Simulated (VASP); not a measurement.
Zn7CuSe8:

```
Cu Zn Se
1.0
     0.00000    5.66760    5.66760
     5.66760    0.00000    5.66760
     5.66760    5.66760    0.00000
Cu Zn Se
1 7 8
Direct
  0.00000 0.00000 0.00000
  0.00000 0.00000 0.50000
  0.00000 0.50000 0.00000
  0.00000 0.50000 0.50000
  0.50000 0.00000 0.00000
  0.50000 0.00000 0.50000
  0.50000 0.50000 0.00000
  0.50000 0.50000 0.50000
  0.12500 0.12500 0.12500
  0.12500 0.12500 0.62500
  0.12500 0.62500 0.12500
  0.12500 0.62500 0.62500
  0.62500 0.12500 0.12500
  0.62500 0.12500 0.62500
  0.62500 0.62500 0.12500
  0.62500 0.62500 0.62500
```

- Program: VASP 6.6.1
- Task: relaxation of the atoms
- Functional: PBEsol
- Potentials or basis: VASP PAW PBE potentials, release 64 (Cu, Zn, Se)
- Cutoff: 520 eV
- k mesh: 3 × 3 × 3
- Occupations: gaussian, width 0.05 eV
- Spin: collinear spin
- Starting moments: [1.0, 0.0, 0.0, 0.0, 0.0, 0.0, 0.0, 0.0, 0.0, 0.0, 0.0, 0.0, 0.0, 0.0, 0.0, 0.0] μB
- Hubbard terms: Cu d U = 5.0 eV

At the start: pressure -1.7 GPa; volume 22.76 Å³/atom.

Task: Where does the relaxation end?

Result: Over 7 steps the energy falls by 3.2 meV/atom at a fixed cell; space group F-43m (No. 216, to 0.1 Å) before and after; moment 0.18 μB per cell.

Step by step:
| step | energy change (eV) | largest force (eV/Å) | pressure (GPa) |
| --- | --- | --- | --- |
| 1 | 0.0000 | 0.3714 | -1.72 |
| 2 | -0.0284 | 0.2435 | -1.80 |
| 3 | -0.0479 | 0.0780 | -1.86 |
| 4 | -0.0492 | 0.0642 | -1.89 |
| 5 | -0.0492 | 0.0667 | -1.90 |
| 6 | -0.0510 | 0.0329 | -1.90 |
| 7 | -0.0515 | 0.0100 | -1.92 |

Final structure:
```cif
data_structure
_symmetry_space_group_name_H-M 'P 1'
_symmetry_Int_Tables_number 1
_cell_length_a 8.0152
_cell_length_b 8.0152
_cell_length_c 8.0152
_cell_angle_alpha 60.000
_cell_angle_beta 60.000
_cell_angle_gamma 60.000
_cell_volume 364.11
loop_
_atom_site_label
_atom_site_type_symbol
_atom_site_fract_x
_atom_site_fract_y
_atom_site_fract_z
_atom_site_occupancy
Cu1 Cu 0.00000 0.00000 0.00000 1
Zn1 Zn 0.00260 0.00260 0.49740 1
Zn2 Zn 0.00260 0.49740 0.00260 1
Zn3 Zn 0.00260 0.49740 0.49740 1
Zn4 Zn 0.49740 0.00260 0.00260 1
Zn5 Zn 0.49740 0.00260 0.49740 1
Zn6 Zn 0.49740 0.49740 0.00260 1
Zn7 Zn 0.50000 0.50000 0.50000 1
Se1 Se 0.12258 0.12258 0.12258 1
Se2 Se 0.12258 0.12258 0.63225 1
Se3 Se 0.12258 0.63225 0.12258 1
Se4 Se 0.12415 0.62528 0.62528 1
Se5 Se 0.63225 0.12258 0.12258 1
Se6 Se 0.62528 0.12415 0.62528 1
Se7 Se 0.62528 0.62528 0.12415 1
Se8 Se 0.62528 0.62528 0.62528 1
```

Caveat: the PAW data sets were made with another functional, which shifts forces and pressure a little.

Cost: the PBEsol+U relaxation behind this (16 atoms in its input) took 13 min on one NVIDIA H100 GPU, with one MPI rank of AMD EPYC 7R13 (Zen 3). The command was `mpirun -np 1 vasp_std > vasp.out`. The host and GPU were shared with other jobs.
